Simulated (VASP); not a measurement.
# Li3HS (Pm-3m) in VASP: further runs

Aim: see how the results for Li3HS move with the level of theory and the settings. Levels: PBE, r2SCAN. Tasks: single point.

Everything below comes from runs of VASP 6.6.1. Logs are shortened: lines on timing, memory, paths and dates and some standing lists are left out, and cuts for length are marked.

## (1) The cell of the first run

Symmetry: Pm-3m, No. 221, cubic system. Conventional cell: a = 3.839 Å, b = 3.839 Å, c = 3.839 Å, α = 90.00°, β = 90.00°, γ = 90.00°. S (site symmetry m-3m) has 12 Li at 2.71 Å and 8 H at 3.32 Å within 3.6 Å. Within 2.5 Å of H (site symmetry m-3m) lie 6 Li at 1.92 Å. Li (site symmetry 4/mmm) has 2 H at 1.92 Å within 2.5 Å.

## (2) Single point, PBE (11.31 Å³/atom)

Contents of INCAR:

```
PREC = Accurate
ENCUT = 750
EDIFF = 1E-6
ISMEAR = 0
SIGMA = 0.01
LREAL = F
LASPH = T
NELM = 120
ALGO = Normal
ISIF = 2
LWAVE = F
LCHARG = F
GGA = PE
NBANDS = 16
GGA_COMPAT = F
```

Contents of KPOINTS:

```
regular mesh
0
Gamma
  6 6 6
```

Contents of POSCAR:

```
Li3HS
1.0
    3.8388094795      0.0000000000      0.0000000000
    0.0000000000      3.8388094795      0.0000000000
    0.0000000000      0.0000000000      3.8388094795
S H Li
1 1 3
Direct
    0.5000000000      0.5000000000      0.5000000000
    0.0000000000      0.0000000000      0.0000000000
    0.5000000000      0.0000000000      0.0000000000
    0.0000000000      0.5000000000      0.0000000000
    0.0000000000      0.0000000000      0.5000000000
```

Potentials or basis: VASP PAW PBE potentials, release 64 (S, H, Li_sv).

On the command line:

```
$ cat potpaw_PBE.64/S/POTCAR potpaw_PBE.64/H/POTCAR potpaw_PBE.64/Li_sv/POTCAR > POTCAR
$ mpirun -np 1 vasp_std > vasp.out
```

OUTCAR:

```text
PREC = Accurate
   ENCUT = 750
   EDIFF = 1E-6
   ISMEAR = 0
   LREAL = F
   LASPH = T
   NELM = 120
   ISIF = 2
   GGA = PE

 ion  position               nearest neighbor table
   1  0.500  0.500  0.500-
   2  0.000  0.000  0.000-
   3  0.500  0.000  0.000-
   4  0.000  0.500  0.000-
   5  0.000  0.000  0.500-

  LATTYP: Found a simple cubic cell.
 ALAT       =     3.8388094795

  Lattice vectors:

 A1 = (   3.8388094795,   0.0000000000,   0.0000000000)
 A2 = (   0.0000000000,   3.8388094795,   0.0000000000)
 A3 = (   0.0000000000,   0.0000000000,   3.8388094795)

Analysis of symmetry for initial positions (statically):
=====================================================================
 Subroutine PRICEL returns:
 Original cell was already a primitive cell.

 Routine SETGRP: Setting up the symmetry group for a
 simple cubic supercell.

 Subroutine GETGRP returns: Found 48 space group operations
 (whereof 48 operations were pure point group operations)
 out of a pool of 48 trial point group operations.

The static configuration has the point symmetry O_h .

Analysis of symmetry for dynamics (positions and initial velocities):
=====================================================================
 Subroutine PRICEL returns:
 Original cell was already a primitive cell.

 Routine SETGRP: Setting up the symmetry group for a
 simple cubic supercell.

 Subroutine GETGRP returns: Found 48 space group operations
 (whereof 48 operations were pure point group operations)
 out of a pool of 48 trial point group operations.

The dynamic configuration has the point symmetry O_h .

 Subroutine INISYM returns: Found 48 space group operations
 (whereof 48 operations are pure point group operations),
 and found     1 'primitive' translations

----------------------------------------------------------------------------------------

                                     Primitive cell

  volume of cell :      56.5705

  direct lattice vectors                    reciprocal lattice vectors
     3.838809480  0.000000000  0.000000000     0.260497429  0.000000000  0.000000000
     0.000000000  3.838809480  0.000000000     0.000000000  0.260497429  0.000000000
     0.000000000  0.000000000  3.838809480     0.000000000  0.000000000  0.260497429

  length of vectors
     3.838809480  3.838809480  3.838809480     0.260497429  0.260497429  0.260497429

  position of ions in fractional coordinates (direct lattice)
     0.500000000  0.500000000  0.500000000
     0.000000000  0.000000000  0.000000000
     0.500000000  0.000000000  0.000000000
     0.000000000  0.500000000  0.000000000
     0.000000000  0.000000000  0.500000000

  ion indices of the primitive-cell ions
   primitive index   ion index
                 1           1
                 2           2
                 3           3
                 4           4
                 5           5

----------------------------------------------------------------------------------------

 KPOINTS: regular mesh

Automatic generation of k-mesh.
 Grid dimensions read from file:
 generate k-points for:    6    6    6

 Generating k-lattice:

  Cartesian coordinates                     Fractional coordinates (reciprocal lattice)
     0.043416238  0.000000000  0.000000000     0.166666667  0.000000000  0.000000000
     0.000000000  0.043416238  0.000000000     0.000000000  0.166666667  0.000000000
     0.000000000  0.000000000  0.043416238     0.000000000  0.000000000  0.166666667

  Length of vectors
     0.043416238  0.043416238  0.043416238

  Shift w.r.t. Gamma in fractional coordinates (k-lattice)
     0.000000000  0.000000000  0.000000000

 Subroutine IBZKPT returns following result:
 ===========================================

 Found     20 irreducible k-points:

 Following reciprocal coordinates:
            Coordinates               Weight
  0.000000  0.000000  0.000000      1.000000
  0.166667  0.000000  0.000000      6.000000
  0.333333  0.000000  0.000000      6.000000
  0.500000  0.000000  0.000000      3.000000
  0.166667  0.166667  0.000000     12.000000
  0.333333  0.166667  0.000000     24.000000
[... 12 lines left out ...]
  0.500000  0.500000  0.333333      6.000000
  0.500000  0.500000  0.500000      1.000000
   k-points           NKPTS =     20   k-points in BZ     NKDIM =     20   number of bands    NBANDS=     16
   number of dos      NEDOS =    301   number of ions     NIONS =      5
   total plane-waves  NPLWV =  46656
   dimension x,y,z NGX =    36 NGY =   36 NGZ =   36
   dimension x,y,z NGXF=    72 NGYF=   72 NGZF=   72
   ions per type =               1   1   3
   NGX,Y,Z   is equivalent  to a cutoff of  15.59, 15.59, 15.59 a.u.
   NGXF,Y,Z  is equivalent  to a cutoff of  31.18, 31.18, 31.18 a.u.
 SYSTEM =  unknown system
   PREC   = accura    normal or accurate (medium, high low for compatibility)
   ISTART =      0    job   : 0-new  1-cont  2-samecut
   ICHARG =      2    charge: 1-file 2-atom 10-const
   ISPIN  =      1    spin polarized calculation?
   LNONCOLLINEAR =      F non collinear calculations
   LSORBIT =      F    spin-orbit coupling
   LASPH  =      T    aspherical Exc in radial PAW
   ENCUT  =  750.0 eV  55.12 Ry    7.42 a.u.   8.57  8.57  8.57*2*pi/ulx,y,z
   NELM   =    120;   NELMIN=  2; NELMDL= -5     # of ELM steps
   EDIFF  = 0.1E-05   stopping-criterion for ELM
   LREAL  =      F    real-space projection
   EDIFFG = 0.1E-04   stopping-criterion for IOM
   NSW    =      0    number of steps for IOM
   IBRION =     -1    ionic relax: 0-MD 1-quasi-New 2-CG
   NFREE  =      0    steps in history (QN), initial steepest desc. (CG)
   ISIF   =      2    stress and relaxation
   ISYM   =      2    0-nonsym 1-usesym 2-fastsym
   POTIM  = 0.5000    time-step for ionic-motion
   TEBEG  =    0.0;   TEEND  =   0.0 temperature during run
   PSTRESS=    0.0 pullay stress
   NELECT =      16.0000    total number of electrons
   NUPDOWN=      -1.0000    fix difference up-down
   EMIN   =  10.00;   EMAX   =-10.00  energy-range for DOS
   EFERMI =   0.00;   METHOD = LEGACY
   ISMEAR =     0;   SIGMA  =   0.01  broadening in eV -4-tet -1-fermi 0-gaus
   EFERMI_NEDOS =   21; number of points for ismear=-14 and -15
   IALGO  =     38    algorithm
   IMIX   =      4    mixing-type and parameters
     AMIX     =   0.40;   BMIX     =  1.00
     AMIX_MAG =   1.60;   BMIX_MAG =  1.00
  volume/ion in A,a.u.               =      11.31        76.35
  Fermi-wavevector in a.u.,A,eV,Ry     =   1.074612  2.030722 15.711879  1.154790
  Thomas-Fermi vector in A             =   2.210445
   LORBIT       =      0    0 simple, 1 ext, 2 COOP (PROOUT), +10 PAW based schemes
   GGA     = PE    functional components
   LHFCALC =     F    Hartree Fock is set to
   AEXX    =    0.0000 exact exchange contribution
   IVDW    =     0    specifies the selected vdW correction
   LEPSILON=     F    determine dielectric tensor
   LRPA    =     F    only Hartree local field effects (RPA)
 non-spin polarized calculation
 Gauss-broadening in eV      SIGMA  =   0.01
  energy-cutoff  :      750.00
  volume of cell :       56.57
 maximum number of plane-waves:      2666
 NGX is ok and might be reduce to    36

 number of electron      16.0000007 magnetization

 Free energy of the ion-electron system (eV)
  ---------------------------------------------------
  ext. energy  EPLUGINS =         0.00000000
  ---------------------------------------------------
  free energy    TOTEN  =       -17.84667957 eV

  energy without entropy =      -17.84667957  energy(sigma->0) =      -17.84667957

 E-fermi :   2.1949     XC(G=0):  -9.0249

 val. band max:        2.1426647725   @ k =   0.5000   0.5000   0.0000
 cond. band min:       6.1453173275   @ k =   0.5000   0.0000   0.0000
 fundamental gap:      4.0026525550
 Fermi energy:         2.1949481693

 k-point     1 :       0.0000    0.0000    0.0000
  band No.  band energies     occupation
      1     -42.6777      2.00000
      2     -42.6088      2.00000
      3     -42.6088      2.00000
      4      -9.1214      2.00000
      5      -0.4277      2.00000
      6       1.0693      2.00000
[... 8 lines left out ...]
     15      14.0267      0.00000
     16      14.0267      0.00000

 k-point     2 :       0.1667    0.0000    0.0000
  band No.  band energies     occupation
      1     -42.6735      2.00000
      2     -42.6127      2.00000
      3     -42.6087      2.00000
      4      -9.0532      2.00000
      5      -1.0206      2.00000
      6       1.2036      2.00000
[... 8 lines left out ...]
     15      12.8260      0.00000
     16      12.8260      0.00000

 k-point     3 :       0.3333    0.0000    0.0000
  band No.  band energies     occupation
      1     -42.6627      2.00000
      2     -42.6229      2.00000
      3     -42.6086      2.00000
      4      -8.9067      2.00000
      5      -1.8843      2.00000
      6       1.5124      2.00000
[... 8 lines left out ...]
     15      12.8985      0.00000
     16      14.0513      0.00000

 k-point     4 :       0.5000    0.0000    0.0000
  band No.  band energies     occupation
      1     -42.6542      2.00000
      2     -42.6312      2.00000
      3     -42.6085      2.00000
      4      -8.8275      2.00000
      5      -2.2479      2.00000
      6       1.6949      2.00000
[... 8 lines left out ...]
     15      14.5549      0.00000
     16      15.0259      0.00000

 k-point     5 :       0.1667    0.1667    0.0000
  band No.  band energies     occupation
      1     -42.6695      2.00000
      2     -42.6143      2.00000
      3     -42.6108      2.00000
      4      -8.9844      2.00000
      5      -1.2107      2.00000
      6       0.5518      2.00000
[... 8 lines left out ...]
     15      11.5557      0.00000
     16      13.7353      0.00000

 k-point     6 :       0.3333    0.1667    0.0000
  band No.  band energies     occupation
      1     -42.6593      2.00000
      2     -42.6231      2.00000
      3     -42.6114      2.00000
      4      -8.8367      2.00000
      5      -1.7899      2.00000
      6       0.5464      2.00000
[... 8 lines left out ...]
     15      12.3288      0.00000
     16      14.5356      0.00000
[... 191 lines left out ...]
 k-point    17 :       0.3333    0.3333    0.3333
  band No.  band energies     occupation
      1     -42.6421      2.00000
      2     -42.6249      2.00000
      3     -42.6249      2.00000
      4      -8.4460      2.00000
      5      -1.4096      2.00000
      6      -0.0644      2.00000
[... 8 lines left out ...]
     15      14.4091      0.00000
     16      15.6666      0.00000

 k-point    18 :       0.5000    0.3333    0.3333
  band No.  band energies     occupation
      1     -42.6362      2.00000
      2     -42.6305      2.00000
      3     -42.6248      2.00000
      4      -8.3573      2.00000
      5      -1.3792      2.00000
      6      -0.2316      2.00000
[... 8 lines left out ...]
     15      14.9506      0.00000
     16      16.6047      0.00000

 k-point    19 :       0.5000    0.5000    0.3333
  band No.  band energies     occupation
      1     -42.6304      2.00000
      2     -42.6304      2.00000
      3     -42.6304      2.00000
      4      -8.2653      2.00000
      5      -1.2080      2.00000
      6      -0.4374      2.00000
[... 8 lines left out ...]
     15      15.0682      0.00000
     16      17.0935      0.00000

 k-point    20 :       0.5000    0.5000    0.5000
  band No.  band energies     occupation
      1     -42.6302      2.00000
      2     -42.6302      2.00000
      3     -42.6302      2.00000
      4      -8.1687      2.00000
      5      -1.2089      2.00000
      6      -0.3902      2.00000
[... 8 lines left out ...]
     15      16.7238      0.00000
     16      17.6485      0.00000

------------------------ aborting loop because EDIFF is reached ----------------------------------------

  FORCE on cell =-STRESS in cart. coord.  units (eV):
  Direction    XX          YY          ZZ          XY          YZ          ZX
  --------------------------------------------------------------------------------------
  -------------------------------------------------------------------------------------
  Total       -0.4922295     -0.4922295     -0.4922295     -0.0000000     -0.0000000      0.0000000
  in kB      -13.9408261    -13.9408261    -13.9408261     -0.0000000     -0.0000000      0.0000000
  external PRESSURE =     -13.9408261 kB  Pullay stress =       0.0000000 kB

 VOLUME and BASIS-vectors are now :
 -----------------------------------------------------------------------------
  energy-cutoff  :      750.00
  volume of cell :       56.57
      direct lattice vectors                 reciprocal lattice vectors
     3.838809480  0.000000000  0.000000000     0.260497429  0.000000000  0.000000000
     0.000000000  3.838809480  0.000000000     0.000000000  0.260497429  0.000000000
     0.000000000  0.000000000  3.838809480     0.000000000  0.000000000  0.260497429

 POSITION                                       TOTAL-FORCE (eV/Angst)
 -----------------------------------------------------------------------------------
      1.91940      1.91940      1.91940         0.000000      0.000000      0.000000
      0.00000      0.00000      0.00000         0.000000      0.000000      0.000000
      1.91940      0.00000      0.00000         0.000000      0.000000      0.000000
      0.00000      1.91940      0.00000         0.000000      0.000000      0.000000
      0.00000      0.00000      1.91940         0.000000      0.000000      0.000000
 -----------------------------------------------------------------------------------
    total drift:                                0.000000      0.000000     -0.000000

  FREE ENERGIE OF THE ION-ELECTRON SYSTEM (eV)
  ---------------------------------------------------
  free  energy   TOTEN  =       -17.8466795749 eV

  energy  without entropy=      -17.8466795749  energy(sigma->0) =      -17.84667957
```

It used 25 s of CPU time on 1 thread of Intel Xeon 8481C, on a shared host.

What came out:

* Free energy: -17.8467 eV
* Pressure: -1.4 GPa
* Band gap on the k mesh: 4.00 eV (least direct gap 4.41 eV)

A k mesh can miss the band edges.

## (3) Single point, r2SCAN (10.25 Å³/atom)

This run uses another cell than the first one, of 10.25 Å³/atom.

Changes to POSCAR since step 2:

```diff
@@ -2,5 +2,5 @@
 1.0
-    3.8388094795      0.0000000000      0.0000000000
-    0.0000000000      3.8388094795      0.0000000000
-    0.0000000000      0.0000000000      3.8388094795
+    3.7150343689      0.0000000000      0.0000000000
+    0.0000000000      3.7150343689      0.0000000000
+    0.0000000000      0.0000000000      3.7150343689
 S H Li
```

Contents of INCAR.step1:

```
  ALGO = Normal
  EDIFF = 1E-5
  ENCUT = 830
  GGA = PE
  GGA_COMPAT = False
  ISMEAR = 0
  LASPH = True
  LCHARG = False
  LREAL = False
  LWAVE = True
  NBANDS = 16
  NELM = 120
  PREC = Accurate
  SIGMA = 0.01
```

Contents of INCAR.step2:

```
  ALGO = Normal
  EDIFF = 1E-6
  ENCUT = 830
  GGA_COMPAT = False
  ISIF = 2
  ISMEAR = 0
  ISTART = 1
  LASPH = True
  LCHARG = False
  LMIXTAU = True
  LREAL = False
  LWAVE = False
  METAGGA = R2SCAN
  NBANDS = 16
  NELM = 120
  PREC = Accurate
  SIGMA = 0.01
```

Contents of KPOINTS:

```
k-points
0
Gamma
  6 6 6
```

Potentials or basis: VASP PAW PBE potentials, release 64 (S, H, Li_sv).

On the command line:

```
$ cat potpaw_PBE.64/S/POTCAR potpaw_PBE.64/H/POTCAR potpaw_PBE.64/Li_sv/POTCAR > POTCAR
$ cp INCAR.step1 INCAR
$ mpirun -np 1 vasp_std > vasp.out
$ cp INCAR.step2 INCAR
$ mpirun -np 1 vasp_std > vasp.out
```

Wall time 1.9 min (1 thread of Intel Xeon 8481C, shared host); peak memory 0.22 GiB.

Results (log left out):

* Free energy: -23.8947 eV
* Pressure: 3.2 GPa
* Band gap on the k mesh: 5.35 eV (least direct gap 5.81 eV)

Levels at points of the mesh, in eV from the valence-band top:
| k point | band 4 | band 5 | band 6 | band 7 | band 8 | band 9 | band 10 | band 11 | band 12 | band 13 |
| --- | --- | --- | --- | --- | --- | --- | --- | --- | --- | --- |
| (0.00, 0.00, 0.00) | -12.05 | -2.51 | -1.22 | -1.22 | -1.22 | 7.13 | 7.13 | 8.41 | 8.41 | 8.41 |
| (0.50, 0.00, 0.00) | -11.70 | -4.76 | -0.52 | -0.52 | -0.46 | 5.35 | 5.63 | 5.63 | 6.38 | 13.03 |
| (0.50, 0.50, 0.00) | -11.32 | -3.61 | -3.05 | -3.05 | 0.00 | 5.81 | 8.09 | 8.09 | 8.67 | 9.39 |
| (0.50, 0.50, 0.50) | -10.85 | -3.68 | -2.91 | -2.91 | -2.91 | 5.79 | 5.79 | 5.79 | 12.31 | 12.31 |

Caveat: the cell stands under pressure; the PAW data sets were made with another functional, which shifts forces and pressure a little.
